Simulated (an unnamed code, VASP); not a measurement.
**One calculation of CaTa, two programs**

```
Ca Ta
1.0
     3.58558    0.00000    0.00000
     0.00000    3.58558    0.00000
     0.00000    0.00000    3.58558
Ca Ta
1 1
Direct
  0.00000 0.00000 0.00000
  0.50000 0.50000 0.50000
```

Alike in both runs: task relaxation of cell and atoms; functional PBE; k mesh 6 × 6 × 6; occupations gaussian, width 0.1 eV; no spin polarisation.

|  | VASP | unnamed code |
| --- | --- | --- |
| version | VASP 6.6.1 | unnamed code |
| potentials or method | VASP PAW PBE potentials, release 64 (Ca_sv, Ta_pv) | scalar-relativistic, plane waves, PAW |
| plane-wave cutoff (eV) | 500 | 420 |
| valence electrons in the cell | 21 | 23 |

The unnamed code gave:

* gap on the k mesh at the Fermi level, each at its own relaxed structure (eV): none
* relaxed volume (Å³/atom): 24.82
* relaxed length of the cell vector where the two differ most in proportion (Å): 3.675

**Question.** Estimate VASP's values.

**Answer.** gap on the k mesh at the Fermi level, each at its own relaxed structure (eV): none; relaxed volume (Å³/atom): 24.79; relaxed length of the cell vector where the two differ most in proportion (Å): 3.674.

A gap of «none» marks a metal or a gap that the smearing closes. VASP's potentials hold 21 valence electrons a cell and the unnamed code's 23, so a difference there can come from the potentials and not from the codes.

Spin-orbit coupling is off throughout.

Cost of the runs:

|  | VASP | unnamed code |
| --- | --- | --- |
| wall time | not given | 1.6 s |
| run on | 1 core | 1 thread |
| processor | Intel Xeon 8259CL | AMD EPYC 9B45 (Zen 5) |
| launch command | `mpirun -np 1 vasp_std > vasp.out` | `dft run input.yaml --threads 1 --pin off --max-ram 2560MiB --backend cpu --events-out ev --progress --plain --runs-dir out` |

Each time is that of a single run on a shared host, so it is rough. The unnamed code's time covers its whole relaxation, of 4 steps. The unnamed code was a development build. These times show the scale of the cost.
